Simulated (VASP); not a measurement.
Input of a VASP 6.6.1 run:

File INCAR:

```
PREC = Accurate
ENCUT = 500
EDIFF = 1E-7
ISMEAR = 0
SIGMA = 0.2
LREAL = False
LASPH = True
NELM = 120
ALGO = Normal
ISIF = 3
LWAVE = False
LCHARG = False
GGA = PE
IBRION = 2
NSW = 36
EDIFFG = -0.08
GGA_COMPAT = False
NELMIN = 4
```

The input KPOINTS:

```
Automatic mesh
0
Gamma
  6 6 5
```

The input POSCAR:

```
B3Pd
1.0
    3.4760074100      0.0000000000      0.0000000000
   -1.7380037000      3.0103107200      0.0000000000
    0.0000000000      0.0000000000      3.8491301900
B Pd
3 1
Direct
    0.3333333300      0.6666666700      0.5000000000
    0.6666666700      0.3333333300      0.5000000000
    0.0000000000      0.0000000000      0.0000000000
    0.0000000000      0.0000000000      0.5000000000
```

Potentials or basis: VASP PAW PBE potentials, release 64 (B, Pd).

Run with:

```console
$ cat potpaw_PBE.64/B/POTCAR potpaw_PBE.64/Pd/POTCAR > POTCAR
$ mpirun -np 1 vasp_std > vasp.out
```

(1) Estimate the relaxed cell.

(2) Predict the relaxed volume.

(3) Estimate the band gap on the k mesh.

Answers

(1) a = 3.704 Å, b = 3.704 Å, c = 4.159 Å, α = 90.00°, β = 90.00°, γ = 120.00°.

(2) 12.36 Å³/atom.

(3) zero (an odd number of electrons rules out a gap without spin polarisation).

Caveat: the volume moved by over 15 % at a fixed basis, so the end points are rough; an odd number of electrons without spin polarisation forces a metal; a magnetic or distorted state may lie lower.

Cost: the PBE cell relaxation behind this (4 atoms in its input) took 1.9 min (wall time) on one MPI rank of Intel Xeon 8259CL. The host was shared, so the time is rough.
